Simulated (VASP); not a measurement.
# YN2 in VASP: notebook

YN2 is run at these levels: PBEsol; tasks: single point, relaxation of shape and atoms at fixed volume.

Everything below comes from runs of VASP 6.6.1. Logs are shortened: lines on timing, memory, paths and dates and some standing lists are left out, and cuts for length are marked.

**1. The cell of the first run**

Symmetry: P6/mmm, No. 191, hexagonal system. Conventional cell: a = 3.451 Å, b = 3.451 Å, c = 3.185 Å, α = 90.00°, β = 90.00°, γ = 120.00°. Within 3.5 Å of Y (site symmetry 6/mmm) lie 12 N at 2.55 Å and 8 Y at 3.19 to 3.45 Å. N (site symmetry -6m2) has 3 N at 1.99 Å and 6 Y at 2.55 Å within 2.6 Å.

**2. Single point, PBEsol**

Contents of INCAR:

```
PREC     = Accurate       # precision mode
ENCUT    = 520            # plane-wave cutoff, eV
EDIFF    = 1E-6           # SCF threshold, eV
ISMEAR   = 0              # smearing method
SIGMA    = 0.05           # smearing width, eV
LREAL    = F              # projectors in reciprocal space
LASPH    = T              # aspherical terms in the spheres
NELM     = 100            # most SCF steps
ALGO     = Normal         # electronic algorithm
ISIF     = 2              # what is computed and relaxed
LWAVE    = F              # write WAVECAR
LCHARG   = F              # write CHGCAR
GGA      = PS             # functional
NBANDS   = 18             # bands
```

Contents of KPOINTS:

```
regular mesh
0
Gamma
  10 10 10
```

Contents of POSCAR:

```
YN2
1.0
    3.4508622678      0.0000000000      0.0000000000
   -1.7254311339      2.9885343889      0.0000000000
    0.0000000000      0.0000000000      3.1854056289
Y N
1 2
Direct
    0.0000000000      0.0000000000      0.0000000000
    0.3333333333      0.6666666667      0.5000050638
    0.6666666667      0.3333333333      0.4999949362
```

Potentials or basis: VASP PAW PBE potentials, release 64 (Y_sv, N).

On the command line:

```console
$ cat potpaw_PBE.64/Y_sv/POTCAR potpaw_PBE.64/N/POTCAR > POTCAR
$ mpirun -np 1 vasp_std > vasp.out
```

OUTCAR:

```text
PREC = Accurate
   ENCUT = 520
   EDIFF = 1E-6
   ISMEAR = 0
   LREAL = F
   LASPH = T
   NELM = 100
   ISIF = 2
   GGA = PS

 ion  position               nearest neighbor table
   1  0.000  0.000  0.000-   2 2.55   3 2.55   3 2.55   2 2.55   3 2.55   2 2.55   2 2.55   3 2.55
                             2 2.55   3 2.55   2 2.55   3 2.55
   2  0.333  0.667  0.500-   1 2.55   1 2.55   1 2.55   1 2.55   1 2.55   1 2.55
   3  0.667  0.333  0.500-   1 2.55   1 2.55   1 2.55   1 2.55   1 2.55   1 2.55

  LATTYP: Found a hexagonal cell.
 ALAT       =     3.4508622678
 C/A-ratio  =     0.9230752727

  Lattice vectors:

 A1 = (   3.4508622678,   0.0000000000,   0.0000000000)
 A2 = (  -1.7254311339,   2.9885343889,   0.0000000000)
 A3 = (   0.0000000000,   0.0000000000,   3.1854056289)

Analysis of symmetry for initial positions (statically):
=====================================================================
 Subroutine PRICEL returns:
 Original cell was already a primitive cell.

 Routine SETGRP: Setting up the symmetry group for a
 hexagonal supercell.

 Subroutine GETGRP returns: Found 12 space group operations
 (whereof 12 operations were pure point group operations)
 out of a pool of 24 trial point group operations.

The static configuration has the point symmetry D_3d.

Analysis of symmetry for dynamics (positions and initial velocities):
=====================================================================
 Subroutine PRICEL returns:
 Original cell was already a primitive cell.

 Routine SETGRP: Setting up the symmetry group for a
 hexagonal supercell.

 Subroutine GETGRP returns: Found 12 space group operations
 (whereof 12 operations were pure point group operations)
 out of a pool of 24 trial point group operations.

The dynamic configuration has the point symmetry D_3d.

 Subroutine INISYM returns: Found 12 space group operations
 (whereof 12 operations are pure point group operations),
 and found     1 'primitive' translations

----------------------------------------------------------------------------------------

                                     Primitive cell

  volume of cell :      32.8512

  direct lattice vectors                    reciprocal lattice vectors
     3.450862268  0.000000000  0.000000000     0.289782646  0.167306089  0.000000000
    -1.725431134  2.988534389  0.000000000     0.000000000  0.334612178  0.000000000
     0.000000000  0.000000000  3.185405629     0.000000000  0.000000000  0.313931761

  length of vectors
     3.450862268  3.450862268  3.185405629     0.334612178  0.334612178  0.313931761

  position of ions in fractional coordinates (direct lattice)
     0.000000000  0.000000000  0.000000000
     0.333333333  0.666666667  0.500005064
     0.666666667  0.333333333  0.499994936

  ion indices of the primitive-cell ions
   primitive index   ion index
                 1           1
                 2           2
                 3           3

----------------------------------------------------------------------------------------

 KPOINTS: regular mesh

Automatic generation of k-mesh.
 Grid dimensions read from file:
 generate k-points for:   10   10   10

 Generating k-lattice:

  Cartesian coordinates                     Fractional coordinates (reciprocal lattice)
     0.028978265  0.016730609  0.000000000     0.100000000  0.000000000  0.000000000
     0.000000000  0.033461218  0.000000000     0.000000000  0.100000000  0.000000000
     0.000000000  0.000000000  0.031393176     0.000000000  0.000000000  0.100000000

  Length of vectors
     0.033461218  0.033461218  0.031393176

  Shift w.r.t. Gamma in fractional coordinates (k-lattice)
     0.000000000  0.000000000  0.000000000

 Subroutine IBZKPT returns following result:
 ===========================================

 Found    116 irreducible k-points:

 Following reciprocal coordinates:
            Coordinates               Weight
  0.000000  0.000000  0.000000      1.000000
  0.100000  0.000000  0.000000      6.000000
  0.200000  0.000000  0.000000      6.000000
  0.300000 -0.000000  0.000000      6.000000
  0.400000  0.000000  0.000000      6.000000
  0.500000  0.000000  0.000000      3.000000
[... 16 lines left out ...]
  0.000000  0.400000  0.100000      6.000000
  0.500000  0.000000  0.100000      6.000000
 [... further k-points ...]
   k-points           NKPTS =    116   k-points in BZ     NKDIM =    116   number of bands    NBANDS=     18
   number of dos      NEDOS =    301   number of ions     NIONS =      3
   total plane-waves  NPLWV =  18816
   dimension x,y,z NGX =    28 NGY =   28 NGZ =   24
   dimension x,y,z NGXF=    56 NGYF=   56 NGZF=   48
   ions per type =               1   2
   NGX,Y,Z   is equivalent  to a cutoff of  13.49, 13.49, 12.53 a.u.
   NGXF,Y,Z  is equivalent  to a cutoff of  26.98, 26.98, 25.05 a.u.
 SYSTEM =  unknown system
   PREC   = accura    normal or accurate (medium, high low for compatibility)
   ISTART =      0    job   : 0-new  1-cont  2-samecut
   ICHARG =      2    charge: 1-file 2-atom 10-const
   ISPIN  =      1    spin polarized calculation?
   LNONCOLLINEAR =      F non collinear calculations
   LSORBIT =      F    spin-orbit coupling
   LASPH  =      T    aspherical Exc in radial PAW
   ENCUT  =  520.0 eV  38.22 Ry    6.18 a.u.   6.42  6.42  5.92*2*pi/ulx,y,z
   NELM   =    100;   NELMIN=  2; NELMDL= -5     # of ELM steps
   EDIFF  = 0.1E-05   stopping-criterion for ELM
   LREAL  =      F    real-space projection
   EDIFFG = 0.1E-04   stopping-criterion for IOM
   NSW    =      0    number of steps for IOM
   IBRION =     -1    ionic relax: 0-MD 1-quasi-New 2-CG
   NFREE  =      0    steps in history (QN), initial steepest desc. (CG)
   ISIF   =      2    stress and relaxation
   ISYM   =      2    0-nonsym 1-usesym 2-fastsym
   POTIM  = 0.5000    time-step for ionic-motion
   TEBEG  =    0.0;   TEEND  =   0.0 temperature during run
   PSTRESS=    0.0 pullay stress
   NELECT =      21.0000    total number of electrons
   NUPDOWN=      -1.0000    fix difference up-down
   EMIN   =  10.00;   EMAX   =-10.00  energy-range for DOS
   EFERMI =   0.00;   METHOD = LEGACY
   ISMEAR =     0;   SIGMA  =   0.05  broadening in eV -4-tet -1-fermi 0-gaus
   EFERMI_NEDOS =   21; number of points for ismear=-14 and -15
   IALGO  =     38    algorithm
   IMIX   =      4    mixing-type and parameters
     AMIX     =   0.40;   BMIX     =  1.00
     AMIX_MAG =   1.60;   BMIX_MAG =  1.00
  volume/ion in A,a.u.               =      10.95        73.90
  Fermi-wavevector in a.u.,A,eV,Ry     =   1.410255  2.664996 27.059536  1.988820
  Thomas-Fermi vector in A             =   2.532228
   LORBIT       =      0    0 simple, 1 ext, 2 COOP (PROOUT), +10 PAW based schemes
   GGA     = PS    functional components
   LHFCALC =     F    Hartree Fock is set to
   AEXX    =    0.0000 exact exchange contribution
   IVDW    =     0    specifies the selected vdW correction
   LEPSILON=     F    determine dielectric tensor
   LRPA    =     F    only Hartree local field effects (RPA)
 non-spin polarized calculation
 Gauss-broadening in eV      SIGMA  =   0.05
  energy-cutoff  :      520.00
  volume of cell :       32.85
 maximum number of plane-waves:       912
 NGX is ok and might be reduce to    28
   NGX = 13   NGY = 13   NGZ = 11

 number of electron      20.9999997 magnetization

 Free energy of the ion-electron system (eV)
  ---------------------------------------------------
  ext. energy  EPLUGINS =         0.00000000
  ---------------------------------------------------
  free energy    TOTEN  =       -23.97689077 eV

  energy without entropy =      -23.97435803  energy(sigma->0) =      -23.97562440

 E-fermi :   6.3290     XC(G=0): -12.3451

 val. band max:        6.3250925513   @ k =   0.2000   0.1000   0.3000
 cond. band min:       6.3419178248   @ k =   0.2000   0.0000   0.4000
 fundamental gap:      0.0168252735
 Fermi energy:         6.3289877498

 k-point     1 :       0.0000    0.0000    0.0000
  band No.  band energies     occupation
      1     -35.5624      2.00000
      2     -15.3261      2.00000
      3     -15.3261      2.00000
      4     -15.2973      2.00000
      5     -11.2513      2.00000
      6      -3.4136      2.00000
[... 10 lines left out ...]
     17      12.0263      0.00000
     18      12.0951      0.00000

 k-point     2 :       0.1000    0.0000    0.0000
  band No.  band energies     occupation
      1     -35.5540      2.00000
      2     -15.4614      2.00000
      3     -15.3456      2.00000
      4     -15.2845      2.00000
      5     -11.0384      2.00000
      6      -3.9174      2.00000
[... 10 lines left out ...]
     17      12.1728      0.00000
     18      12.4349      0.00000

 k-point     3 :       0.2000    0.0000    0.0000
  band No.  band energies     occupation
      1     -35.5318      2.00000
      2     -15.7751      2.00000
      3     -15.3960      2.00000
      4     -15.2507      2.00000
      5     -10.4874      2.00000
      6      -4.9329      2.00000
[... 10 lines left out ...]
     17      12.6625      0.00000
     18      13.1087      0.00000

 k-point     4 :       0.3000   -0.0000    0.0000
  band No.  band energies     occupation
      1     -35.5042      2.00000
      2     -16.1082      2.00000
      3     -15.4574      2.00000
      4     -15.2086      2.00000
      5      -9.7485      2.00000
      6      -5.9969      2.00000
[... 10 lines left out ...]
     17      13.4411      0.00000
     18      13.5348      0.00000

 k-point     5 :       0.4000    0.0000    0.0000
  band No.  band energies     occupation
      1     -35.4817      2.00000
      2     -16.3476      2.00000
      3     -15.5062      2.00000
      4     -15.1742      2.00000
      5      -8.9335      2.00000
      6      -6.9776      2.00000
[... 10 lines left out ...]
     17      13.8558      0.00000
     18      14.2152      0.00000

 k-point     6 :       0.5000    0.0000    0.0000
  band No.  band energies     occupation
      1     -35.4730      2.00000
      2     -16.4337      2.00000
      3     -15.5247      2.00000
      4     -15.1610      2.00000
      5      -8.3136      2.00000
      6      -7.6456      2.00000
[... 10 lines left out ...]
     17      14.3088      0.00000
     18      14.5545      0.00000

 k-point     7 :       0.1000    0.1000    0.0000
  band No.  band energies     occupation
      1     -35.5386      2.00000
      2     -15.6749      2.00000
      3     -15.3897      2.00000
      4     -15.2612      2.00000
      5     -10.6584      2.00000
      6      -4.6390      2.00000
[... 10 lines left out ...]
     17      12.4135      0.00000
     18      13.0260      0.00000

 k-point     8 :       0.2000    0.1000    0.0000
  band No.  band energies     occupation
      1     -35.5137      2.00000
      2     -15.9715      2.00000
      3     -15.4679      2.00000
      4     -15.2232      2.00000
      5     -10.0209      2.00000
      6      -5.5962      2.00000
[... 10 lines left out ...]
     17      12.9587      0.00000
     18      13.6774      0.00000
[... 229 lines left out ...]
     17      12.3665      0.00000
     18      13.7963      0.00000

 k-point    20 :       0.3000   -0.0000    0.1000
  band No.  band energies     occupation
      1     -35.4944      2.00000
      2     -16.0804      2.00000
      3     -15.4427      2.00000
      4     -15.3360      2.00000
      5      -9.6950      2.00000
      6      -5.9701      2.00000
[... 10 lines left out ...]
     17      12.9600      0.00000
     18      14.2344      0.00000

 k-point    21 :       0.0000    0.3000    0.1000
  band No.  band energies     occupation
      1     -35.4944      2.00000
      2     -16.0804      2.00000
      3     -15.4427      2.00000
      4     -15.3360      2.00000
      5      -9.6950      2.00000
      6      -5.9701      2.00000
[... 10 lines left out ...]
     17      12.9601      0.00000
     18      14.2344      0.00000

 k-point    22 :       0.4000    0.0000    0.1000
  band No.  band energies     occupation
      1     -35.4721      2.00000
      2     -16.3082      2.00000
      3     -15.4905      2.00000
      4     -15.2918      2.00000
      5      -8.9506      2.00000
      6      -6.9476      2.00000
[... 10 lines left out ...]
     17      13.6681      0.00000
     18      14.6746      0.00000

 k-point    23 :       0.0000    0.4000    0.1000
  band No.  band energies     occupation
      1     -35.4721      2.00000
      2     -16.3082      2.00000
      3     -15.4905      2.00000
      4     -15.2918      2.00000
      5      -8.9506      2.00000
      6      -6.9476      2.00000
[... 10 lines left out ...]
     17      13.6681      0.00000
     18      14.6746      0.00000

 k-point    24 :       0.5000    0.0000    0.1000
  band No.  band energies     occupation
      1     -35.4636      2.00000
      2     -16.3907      2.00000
      3     -15.5087      2.00000
      4     -15.2746      2.00000
      5      -8.4180      2.00000
      6      -7.5549      2.00000
[... 10 lines left out ...]
     17      14.0106      0.00000
     18      15.1195      0.00000

 [... further k-points ...]

------------------------ aborting loop because EDIFF is reached ----------------------------------------

  FORCE on cell =-STRESS in cart. coord.  units (eV):
  Direction    XX          YY          ZZ          XY          YZ          ZX
  --------------------------------------------------------------------------------------
  -------------------------------------------------------------------------------------
  Total       -0.0030921     -0.0030921     -0.0213023     -0.0000000      0.0000000      0.0000000
  in kB       -0.1508020     -0.1508020     -1.0389281     -0.0000000      0.0000000      0.0000000
  external PRESSURE =      -0.4468441 kB  Pullay stress =       0.0000000 kB

 VOLUME and BASIS-vectors are now :
 -----------------------------------------------------------------------------
  energy-cutoff  :      520.00
  volume of cell :       32.85
      direct lattice vectors                 reciprocal lattice vectors
     3.450862268  0.000000000  0.000000000     0.289782646  0.167306089  0.000000000
    -1.725431134  2.988534389  0.000000000     0.000000000  0.334612178  0.000000000
     0.000000000  0.000000000  3.185405629     0.000000000  0.000000000  0.313931761

 POSITION                                       TOTAL-FORCE (eV/Angst)
 -----------------------------------------------------------------------------------
      0.00000      0.00000      0.00000        -0.000000      0.000000      0.000000
     -0.00000      1.99236      1.59272        -0.000000      0.000000     -0.000066
      1.72543      0.99618      1.59269         0.000000      0.000000      0.000066
 -----------------------------------------------------------------------------------
    total drift:                               -0.000000      0.000000      0.000000

  FREE ENERGIE OF THE ION-ELECTRON SYSTEM (eV)
  ---------------------------------------------------
  free  energy   TOTEN  =       -23.9768907724 eV

  energy  without entropy=      -23.9743580282  energy(sigma->0) =      -23.97562440
```

Run time: 1.7 min. Hardware: 1 thread of Intel Xeon 8259CL, shared host; peak memory 0.21 GiB.

Results:

- Free energy: -23.9769 eV
- Pressure: 0.0 GPa
- Band gap on the k mesh: zero (an odd number of electrons rules out a gap without spin polarisation)

Levels at points of the mesh, in eV from the Fermi level:
```
           k point  band 6  band 7  band 8  band 9  band 10  band 11  band 12  band 13  band 14  band 15
(0.00, 0.00, 0.00)   -9.74   -5.59   -5.59   -3.36    -0.67     0.52     0.52     0.76     5.22     5.22
(0.50, 0.00, 0.00)  -13.97   -5.66   -4.37   -3.74    -1.09     1.77     1.90     2.02     4.39     4.90
(0.00, 0.00, 0.50)   -9.37   -7.02   -4.77   -4.77    -1.73    -1.73    -0.74     2.42     2.42     5.46
(0.50, 0.00, 0.50)  -13.02   -6.75   -4.62   -3.69    -2.62     1.63     2.86     6.24     6.41     6.47
```

Caveat: the PAW data sets were made with another functional, which shifts forces and pressure a little.

(Part 1 of 2 ends here.)
